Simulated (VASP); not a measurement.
Input of a VASP 6.6.1 run:

The input INCAR:

```
SYSTEM = Ge
PREC = Accurate
ENCUT = 410
EDIFF = 1E-6
ISMEAR = 0
SIGMA = 0.03
LREAL = .FALSE.
LASPH = .TRUE.
NELM = 120
ALGO = Normal
ISIF = 2
LWAVE = .FALSE.
LCHARG = .FALSE.
LDIPOL = .TRUE.
IDIPOL = 3
DIPOL = 0.5 0.5 0.292
GGA = PS
IVDW = 12
NBANDS = 21
GGA_COMPAT = .FALSE.
NELMDL = -8
```

The input KPOINTS:

```
regular mesh
0
G
  12 12 1
  0 0 0
```

The input POSCAR:

```
Ge
1.0
    3.9740209154      0.0000000000      0.0000000000
   -1.9870104577      3.4416030679      0.0000000000
    0.0000000000      0.0000000000     25.1599999975
Ge
2
Direct
    0.3333333333      0.6666666667      0.2785600966
    0.6666666667      0.3333333333      0.3049057222
```

Potentials or basis: VASP PAW PBE potentials, release 64 (Ge_d).

Command:

```bash
$ cat potpaw_PBE.64/Ge_d/POTCAR > POTCAR
$ mpirun -np 1 vasp_std > vasp.out
```

Estimate the dispersion energy per atom.

-0.124 eV.

Predict the band gap on the k mesh.

zero (filled and empty bands touch).

What does it give for the largest force?

0.010 eV/Å.

Forces on the atoms (eV/Å):
```
Ge   0.000  0.000  0.010
Ge   0.000  0.000 -0.010
```

Caveat: the PAW data sets were made with another functional, which shifts forces and pressure a little.

The PBEsol+D3(BJ) single point behind this (2 atoms in its input) took 3.8 min on one MPI rank of Intel Xeon 8481C. The host was shared with other jobs, which can slow a run.
